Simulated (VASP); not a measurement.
# Pb (Fm-3m) in VASP: notebook

Runs on Pb. Level: LDA. Tasks: single point, relaxation of cell and atoms.

All numbers are computed with VASP 6.6.1; they aren't measurements. Logs are shortened: lines on timing, memory, paths and dates and some standing lists are left out, and cuts for length are marked.

**1. The cell of the first run**

Symmetry: Fm-3m, No. 225, cubic system. The conventional cell has a = 4.888 Å, b = 4.888 Å, c = 4.888 Å, α = 90.00°, β = 90.00°, γ = 90.00°. Within 4.5 Å of Pb (site symmetry m-3m) lie 12 Pb at 3.46 Å.

**2. Single point, LDA**

The input, INCAR:

```
PREC     = Accurate       # precision mode
ENCUT    = 520            # plane-wave cutoff, eV
EDIFF    = 1E-6           # SCF threshold, eV
ISMEAR   = -1             # smearing method
SIGMA    = 0.05           # smearing width, eV
LREAL    = False          # projectors in reciprocal space
LASPH    = True           # aspherical terms in the spheres
NELM     = 80             # most SCF steps
ALGO     = Normal         # electronic algorithm
ISIF     = 2              # what is computed and relaxed
LWAVE    = False          # write WAVECAR
LCHARG   = True           # write CHGCAR
GGA      = CA             # functional
LELF     = True           # ELF
LVHAR    = True         
NBANDS   = 13             # bands
```

The input, KPOINTS:

```
regular mesh
0
Gamma
  8 8 8
```

The input, POSCAR:

```
Pb
1.0
    0.0000000000      2.4440636160      2.4440636160
    2.4440636160      0.0000000000      2.4440636160
    2.4440636160      2.4440636160      0.0000000000
Pb
1
Direct
    0.0000000000      0.0000000000      0.0000000000
```

Potentials or basis: VASP PAW LDA potentials, release 64 (Pb_d).

Command:

```
> cat potpaw_LDA.64/Pb_d/POTCAR > POTCAR
> mpirun -np 1 vasp_std > vasp.out
```

OUTCAR:

```text
PREC = Accurate
   ENCUT = 520
   EDIFF = 1E-6
   ISMEAR = -1
   LREAL = False
   LASPH = True
   NELM = 80
   ISIF = 2
   GGA = CA

 ion  position               nearest neighbor table
   1  0.000  0.000  0.000-

  LATTYP: Found a face centered cubic cell.
 ALAT       =     4.8881272320

  Lattice vectors:

 A1 = (   0.0000000000,   2.4440636160,   2.4440636160)
 A2 = (   2.4440636160,   0.0000000000,   2.4440636160)
 A3 = (   2.4440636160,   2.4440636160,   0.0000000000)

Analysis of symmetry for initial positions (statically):
=====================================================================
 Subroutine PRICEL returns:
 Original cell was already a primitive cell.

 Routine SETGRP: Setting up the symmetry group for a
 face centered cubic supercell.

 Subroutine GETGRP returns: Found 48 space group operations
 (whereof 48 operations were pure point group operations)
 out of a pool of 48 trial point group operations.

The static configuration has the point symmetry O_h .

Analysis of symmetry for dynamics (positions and initial velocities):
=====================================================================
 Subroutine PRICEL returns:
 Original cell was already a primitive cell.

 Routine SETGRP: Setting up the symmetry group for a
 face centered cubic supercell.

 Subroutine GETGRP returns: Found 48 space group operations
 (whereof 48 operations were pure point group operations)
 out of a pool of 48 trial point group operations.

The dynamic configuration has the point symmetry O_h .

 Subroutine INISYM returns: Found 48 space group operations
 (whereof 48 operations are pure point group operations),
 and found     1 'primitive' translations

----------------------------------------------------------------------------------------

                                     Primitive cell

  volume of cell :      29.1990

  direct lattice vectors                    reciprocal lattice vectors
     0.000000000  2.444063616  2.444063616    -0.204577326  0.204577326  0.204577326
     2.444063616  0.000000000  2.444063616     0.204577326 -0.204577326  0.204577326
     2.444063616  2.444063616  0.000000000     0.204577326  0.204577326 -0.204577326

  length of vectors
     3.456427913  3.456427913  3.456427913     0.354338323  0.354338323  0.354338323

[... 83 lines left out ...]
   NFREE  =      0    steps in history (QN), initial steepest desc. (CG)
   ISIF   =      2    stress and relaxation
   ISYM   =      2    0-nonsym 1-usesym 2-fastsym
   POTIM  = 0.5000    time-step for ionic-motion
   TEBEG  =    0.0;   TEEND  =   0.0 temperature during run
   PSTRESS=    0.0 pullay stress
   NELECT =      14.0000    total number of electrons
   NUPDOWN=      -1.0000    fix difference up-down
   EMIN   =  10.00;   EMAX   =-10.00  energy-range for DOS
   EFERMI =   0.00;   METHOD = LEGACY
   ISMEAR =    -1;   SIGMA  =   0.05  broadening in eV -4-tet -1-fermi 0-gaus
   EFERMI_NEDOS =   21; number of points for ismear=-14 and -15
   IALGO  =     38    algorithm
   IMIX   =      4    mixing-type and parameters
     AMIX     =   0.40;   BMIX     =  1.00
     AMIX_MAG =   1.60;   BMIX_MAG =  1.00
  volume/ion in A,a.u.               =      29.20       197.04
  Fermi-wavevector in a.u.,A,eV,Ry     =   1.281332  2.421366 22.338204  1.641812
  Thomas-Fermi vector in A             =   2.413708
   LORBIT       =      0    0 simple, 1 ext, 2 COOP (PROOUT), +10 PAW based schemes
   GGA     = CA    functional components
   LHFCALC =     F    Hartree Fock is set to
   AEXX    =    0.0000 exact exchange contribution
   IVDW    =     0    specifies the selected vdW correction
   LEPSILON=     F    determine dielectric tensor
   LRPA    =     F    only Hartree local field effects (RPA)
 non-spin polarized calculation
  energy-cutoff  :      520.00
  volume of cell :       29.20
 maximum number of plane-waves:       817
 NGX is ok and might be reduce to    28

 number of electron      13.9999999 magnetization

 Free energy of the ion-electron system (eV)
  ---------------------------------------------------
  ext. energy  EPLUGINS =         0.00000000
  ---------------------------------------------------
  free energy    TOTEN  =        -4.26810267 eV

  energy without entropy =       -4.26481198  energy(sigma->0) =       -4.26645732

 E-fermi :   7.4321     XC(G=0): -10.6355

 val. band max:        7.3281502084   @ k =   0.3750   0.2500   0.0000
 cond. band min:       7.5542686858   @ k =  -0.3750   0.2500   0.0000
 fundamental gap:      0.2261184775
 Fermi energy:         7.4321338280

 k-point     1 :       0.0000    0.0000    0.0000
  band No.  band energies     occupation
      1      -9.5903      2.00000
      2      -9.5903      2.00000
      3      -9.5903      2.00000
      4      -9.4303      2.00000
      5      -9.4303      2.00000
      6      -4.5845      2.00000
      7      15.0935      0.00000
      8      15.0935      0.00000
      9      15.0935      0.00000
     10      17.2886      0.00000
     11      19.3953      0.00000
     12      20.2404      0.00000
     13      20.2404      0.00000
[... 354 lines left out ...]
  band No.  band energies     occupation
      1      -9.5950      2.00000
      2      -9.5759      2.00000
      3      -9.4526      2.00000
      4      -9.3869      2.00000
      5      -9.2872      2.00000
      6      -0.1330      2.00000
      7       4.0112      2.00000
      8       8.8991      0.00000
      9      10.7965      0.00000
     10      16.3843      0.00000
     11      18.7311      0.00000
     12      22.8698      0.00000
     13      23.4222      0.00000

 [... further k-points ...]

------------------------ aborting loop because EDIFF is reached ----------------------------------------

  FORCE on cell =-STRESS in cart. coord.  units (eV):
  Direction    XX          YY          ZZ          XY          YZ          ZX
  --------------------------------------------------------------------------------------
  -------------------------------------------------------------------------------------
  Total        0.0101392      0.0101392      0.0101392      0.0000000      0.0000000     -0.0000000
  in kB        0.5563479      0.5563479      0.5563479      0.0000000      0.0000000     -0.0000000
  external PRESSURE =       0.5563479 kB  Pullay stress =       0.0000000 kB

 VOLUME and BASIS-vectors are now :
 -----------------------------------------------------------------------------
  energy-cutoff  :      520.00
  volume of cell :       29.20
      direct lattice vectors                 reciprocal lattice vectors
     0.000000000  2.444063616  2.444063616    -0.204577326  0.204577326  0.204577326
     2.444063616  0.000000000  2.444063616     0.204577326 -0.204577326  0.204577326
     2.444063616  2.444063616  0.000000000     0.204577326  0.204577326 -0.204577326

 POSITION                                       TOTAL-FORCE (eV/Angst)
 -----------------------------------------------------------------------------------
      0.00000      0.00000      0.00000         0.000000      0.000000      0.000000
 -----------------------------------------------------------------------------------
    total drift:                               -0.000000     -0.000000     -0.000000

  FREE ENERGIE OF THE ION-ELECTRON SYSTEM (eV)
  ---------------------------------------------------
  free  energy   TOTEN  =        -4.2681026663 eV

  energy  without entropy=       -4.2648119796  energy(sigma->0) =       -4.26645732
```

OSZICAR:

```text
N       E                     dE             d eps       ncg     rms          rms(c)
DAV:   1     0.110128671319E+03    0.11013E+03   -0.70934E+03   764   0.128E+03
DAV:   2     0.708667421520E+00   -0.10942E+03   -0.10620E+03   794   0.320E+02
DAV:   3    -0.417383163013E+01   -0.48825E+01   -0.48695E+01   947   0.732E+01
DAV:   4    -0.427947615695E+01   -0.10564E+00   -0.10563E+00   940   0.114E+01
DAV:   5    -0.428397293007E+01   -0.44968E-02   -0.44967E-02  1051   0.220E+00    0.580E-01
DAV:   6    -0.427172652723E+01    0.12246E-01   -0.15141E-02   968   0.220E+00    0.274E-01
DAV:   7    -0.426837449910E+01    0.33520E-02   -0.60216E-03   954   0.128E+00    0.807E-02
DAV:   8    -0.426810412409E+01    0.27038E-03   -0.35341E-04  1116   0.326E-01    0.884E-03
DAV:   9    -0.426810254500E+01    0.15791E-05   -0.81871E-06  1035   0.516E-02    0.377E-03
DAV:  10    -0.426810266629E+01   -0.12129E-06   -0.22468E-07   592   0.535E-03
   1 F= -.42681027E+01 E0= -.42664573E+01  d E =-.329069E-02
```

It took 16 s on 1 thread of Oxide Virtual Turin-like, shared host; peak memory 0.11 GiB.

Results:

```
Free energy            : -4.2681 eV
Pressure               : 0.1 GPa
Band gap on the k mesh : zero (bands 7 and 8 overlap by 9.10 eV)
```

Levels at points of the mesh, in eV from the Fermi level:
```
           k point  band 3  band 4  band 5  band 6  band 7  band 8  band 9  band 10  band 11  band 12
(0.00, 0.00, 0.00)  -17.02  -16.86  -16.86  -12.02    7.66    7.66    7.66     9.86    11.96    12.81
(0.50, 0.00, 0.00)  -17.01  -16.71  -16.71   -8.17   -4.38    5.74    5.74     9.34     9.91    11.49
(0.50, 0.50, 0.00)  -16.72  -16.67  -16.67   -6.67   -3.42    2.07    2.07     5.59     6.86    18.42
```

Caveat: spin-orbit coupling is left out, which moves the levels of the heavy elements.

**3. Relaxation of cell and atoms, LDA**

This run uses another cell than the first one, of 30.32 Å³/atom.

The input, INCAR:

```
  ALGO = Normal
  EDIFF = 1E-6
  EDIFFG = -0.02
  ENCUT = 600
  IBRION = 2
  ISIF = 3
  ISMEAR = -1
  LASPH = T
  LCHARG = F
  LREAL = F
  LWAVE = F
  NELM = 100
  NSW = 80
  PREC = Accurate
  SIGMA = 0.05
```

The input, KPOINTS:

```
k-points
0
Gamma
  8 8 8
```

The input, POSCAR:

```
Pb
1.0
    0.0000000000      2.4750200000      2.4750200000
    2.4750200000      0.0000000000      2.4750200000
    2.4750200000      2.4750200000      0.0000000000
Pb
1
Direct
    0.0000000000      0.0000000000      0.0000000000
```

Potentials or basis: VASP PAW LDA potentials, release 64 (Pb_d).

Command:

```
> cat potpaw_LDA.64/Pb_d/POTCAR > POTCAR
> mpirun -np 1 vasp_std > vasp.out
```

OUTCAR:

```text
EDIFF = 1E-6
   EDIFFG = -0.02
   ENCUT = 600
   IBRION = 2
   ISIF = 3
   ISMEAR = -1
   LASPH = T
   LREAL = F
   NELM = 100
   NSW = 80
   PREC = Accurate

 ion  position               nearest neighbor table
   1  0.000  0.000  0.000-

  LATTYP: Found a face centered cubic cell.
 ALAT       =     4.9500400000

  Lattice vectors:

 A1 = (   0.0000000000,   2.4750200000,   2.4750200000)
 A2 = (   2.4750200000,   0.0000000000,   2.4750200000)
 A3 = (   2.4750200000,   2.4750200000,   0.0000000000)

Analysis of symmetry for initial positions (statically):
=====================================================================
 Subroutine PRICEL returns:
 Original cell was already a primitive cell.

 Routine SETGRP: Setting up the symmetry group for a
 face centered cubic supercell.

 Subroutine GETGRP returns: Found 48 space group operations
 (whereof 48 operations were pure point group operations)
 out of a pool of 48 trial point group operations.

The static configuration has the point symmetry O_h .

Analysis of symmetry for dynamics (positions and initial velocities):
=====================================================================
 Subroutine PRICEL returns:
 Original cell was already a primitive cell.

 Routine SETGRP: Setting up the symmetry group for a
 face centered cubic supercell.

 Subroutine GETGRP returns: Found 48 space group operations
 (whereof 48 operations were pure point group operations)
 out of a pool of 48 trial point group operations.

The dynamic configuration has the point symmetry O_h .

 Subroutine INISYM returns: Found 48 space group operations
 (whereof 48 operations are pure point group operations),
 and found     1 'primitive' translations

----------------------------------------------------------------------------------------

                                     Primitive cell

  volume of cell :      30.3226

[... 125 lines left out ...]

 number of electron      13.9999999 magnetization

 Free energy of the ion-electron system (eV)
  ---------------------------------------------------
  ext. energy  EPLUGINS =         0.00000000
  ---------------------------------------------------
  free energy    TOTEN  =        -4.26254905 eV

  energy without entropy =       -4.26012556  energy(sigma->0) =       -4.26133731

------------------------ aborting loop because EDIFF is reached ----------------------------------------

  FORCE on cell =-STRESS in cart. coord.  units (eV):
  Direction    XX          YY          ZZ          XY          YZ          ZX
  --------------------------------------------------------------------------------------
  -------------------------------------------------------------------------------------
  Total       -0.3260140     -0.3260140     -0.3260140     -0.0000000      0.0000000      0.0000000
  in kB      -17.2258511    -17.2258511    -17.2258511     -0.0000000      0.0000000      0.0000000
  external PRESSURE =     -17.2258511 kB  Pullay stress =       0.0000000 kB
[... 57 lines left out ...]
--------------------------------------- Ionic step        3  -------------------------------------------

 number of electron      13.9999999 magnetization

 Free energy of the ion-electron system (eV)
  ---------------------------------------------------
  ext. energy  EPLUGINS =         0.00000000
  ---------------------------------------------------
  free energy    TOTEN  =        -4.26834025 eV

  energy without entropy =       -4.26512478  energy(sigma->0) =       -4.26673252

 E-fermi :   7.3971     XC(G=0): -10.6221

 val. band max:        7.2912212634   @ k =   0.3750   0.2500   0.0000
 cond. band min:       7.5215771778   @ k =  -0.3750   0.2500   0.0000
 fundamental gap:      0.2303559145
 Fermi energy:         7.3970880128

 k-point     1 :       0.0000    0.0000    0.0000
  band No.  band energies     occupation
      1      -9.6202      2.00000
      2      -9.6202      2.00000
      3      -9.6202      2.00000
      4      -9.4616      2.00000
      5      -9.4616      2.00000
      6      -4.5972      2.00000
      7      15.0389      0.00000
      8      15.0389      0.00000
      9      15.0389      0.00000
     10      17.2553      0.00000
     11      19.3275      0.00000
[... 309 lines left out ...]
 k-point    24 :      -0.3750    0.2500    0.1250
  band No.  band energies     occupation
      1      -9.6247      2.00000
      2      -9.6056      2.00000
      3      -9.4835      2.00000
      4      -9.4183      2.00000
      5      -9.3196      2.00000
      6      -0.1647      2.00000
      7       3.9901      2.00000
      8       8.8618      0.00000
      9      10.7579      0.00000
     10      16.3415      0.00000
     11      18.6789      0.00000

 [... further k-points ...]

------------------------ aborting loop because EDIFF is reached ----------------------------------------

  FORCE on cell =-STRESS in cart. coord.  units (eV):
  Direction    XX          YY          ZZ          XY          YZ          ZX
  --------------------------------------------------------------------------------------
  -------------------------------------------------------------------------------------
  Total       -0.0019568     -0.0019568     -0.0019568     -0.0000000     -0.0000000      0.0000000
  in kB       -0.1070783     -0.1070783     -0.1070783     -0.0000000     -0.0000000      0.0000000
  external PRESSURE =      -0.1070783 kB  Pullay stress =       0.0000000 kB
[... 16 lines left out ...]
  FREE ENERGIE OF THE ION-ELECTRON SYSTEM (eV)
  ---------------------------------------------------
  free  energy   TOTEN  =        -4.2683402486 eV

  energy  without entropy=       -4.2651247821  energy(sigma->0) =       -4.26673252

 reached required accuracy - stopping structural energy minimisation
```

CONTCAR:

```text
Pb
   1.00000000000000
    -0.0000000000000000    2.4463037740628395    2.4463037740628395
     2.4463037740628395   -0.0000000000000000    2.4463037740628395
     2.4463037740628395    2.4463037740628395    0.0000000000000000
  Pb
     1
Direct
     0.0000000000000000    0.0000000000000000    0.0000000000000000

  0.00000000E+00  0.00000000E+00  0.00000000E+00
```

Wall time 35 s (1 thread of Oxide Virtual Turin-like, shared host); peak memory 0.12 GiB.

What came out:

```
Free energy                           : -4.2683 eV
Relaxed volume                        : 29.28 Å³/atom
Relaxed cell                          : a = 3.460 Å, b = 3.460 Å, c = 3.460 Å, α = 60.00°, β = 60.00°, γ = 60.00°
Space group after relaxing (to 0.1 Å) : Fm-3m (No. 225)
Energy gained by relaxing             : 5.8 meV/atom
Ionic steps                           : 3
Pressure after relaxing               : 0.0 GPa
Band gap on the k mesh                : zero (bands 7 and 8 overlap by 9.07 eV)
```

Step by step:
| step | energy change (eV) | largest force (eV/Å) | pressure (GPa) | volume (Å³) |
| --- | --- | --- | --- | --- |
| 1 | 0.0000 | 0.0000 | -1.72 | 30.32 |
| 2 | -0.0050 | 0.0000 | 0.70 | 28.91 |
| 3 | -0.0058 | 0.0000 | -0.01 | 29.28 |

Final structure:
```
CELL_PARAMETERS angstrom
0.00000 2.44630 2.44630
2.44630 0.00000 2.44630
2.44630 2.44630 0.00000
ATOMIC_POSITIONS crystal
Pb 0.00000 0.00000 0.00000
```

Levels at points of the mesh, in eV from the Fermi level:
| k point | band 3 | band 4 | band 5 | band 6 | band 7 | band 8 | band 9 | band 10 | band 11 |
| --- | --- | --- | --- | --- | --- | --- | --- | --- | --- |
| (0.00, 0.00, 0.00) | -17.02 | -16.86 | -16.86 | -11.99 | 7.64 | 7.64 | 7.64 | 9.86 | 11.93 |
| (0.50, 0.00, 0.00) | -17.01 | -16.71 | -16.71 | -8.17 | -4.36 | 5.73 | 5.73 | 9.34 | 9.88 |
| (0.50, 0.50, 0.00) | -16.72 | -16.67 | -16.67 | -6.68 | -3.40 | 2.06 | 2.06 | 5.59 | 6.85 |

Caveat: spin-orbit coupling is left out, which moves the levels of the heavy elements.

The gap in the log of VASP goes by the Fermi energy; the results here count the filled bands.